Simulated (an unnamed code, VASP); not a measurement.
# Two plane-wave programs on Co3Sn2

```xyz
5
Lattice="4.1735 0.0000 0.0000 -2.0867 3.6143 0.0000 0.0000 0.0000 5.0313" Properties=species:S:1:pos:R:3 pbc="T T T"
Co    0.0000    0.0000    3.7536
Co    0.0000    0.0000    1.2776
Co    2.0867    1.2048    0.0000
Sn    2.0867    1.2048    2.5156
Sn    0.0000    2.4096    0.0000
```

Alike in both runs: functional PBEsol; k mesh 3 × 3 × 2; occupations gaussian, width 0.1 eV; collinear spin.

The unnamed code relaxed the structure, and its values are those at the end. VASP's run is a single point on that final structure, the one shown.

|  | VASP | unnamed code |
| --- | --- | --- |
| version | VASP 6.6.1 | unnamed code |
| potentials or method | VASP PAW PBE potentials, release 64 (Co, Sn_d) | scalar-relativistic, plane waves, PAW |
| plane-wave cutoff (eV) | 520 | 420 |
| valence electrons in the cell | 55 | 79 |

VASP gave:

```
gap on the k mesh at the Fermi level (eV)                     : none
pressure (GPa)                                                : -0.1
net moment per atom (μB)                                      : 0.74
size of the moment on the site where the two differ most (μB) : 0.04
```

Task: Estimate the unnamed code's values.

Result: gap on the k mesh at the Fermi level (eV): none; pressure (GPa): 0.0; net moment per atom (μB): 0.74; size of the moment on the site where the two differ most (μB): 0.02.

VASP's potentials were made for PBE, not for PBEsol. Site moments also hang on the region over which each program counts them. A gap of «none» marks a metal or a gap that the smearing closes. With one functional, cell and mesh, what is left measures potentials, basis and numerics. VASP's potentials hold 55 valence electrons a cell and the unnamed code's 79, so a difference there can come from the potentials and not from the codes.

The k mesh is coarse, so the values compare programs but aren't converged.

Time and hardware:

|  | unnamed code | VASP |
| --- | --- | --- |
| wall time | 68 s | not given |
| run on | 1 thread | 1 core |
| processor | Intel Xeon at 2.5 GHz (Skylake/Cascade Lake) | Intel Xeon Platinum 8259CL (Skylake/Cascade Lake) |
| launch command | `dft run input.yaml --threads 1 --pin off --max-ram 2560MiB --backend cpu --events-out ev --progress --plain --runs-dir out` | `mpirun -np 1 vasp_std > vasp.out` |

Each run was timed once on a shared host, so it is rough. The unnamed code's time covers its whole relaxation, of 5 steps. The unnamed code was a development build. These times show the scale of the cost.
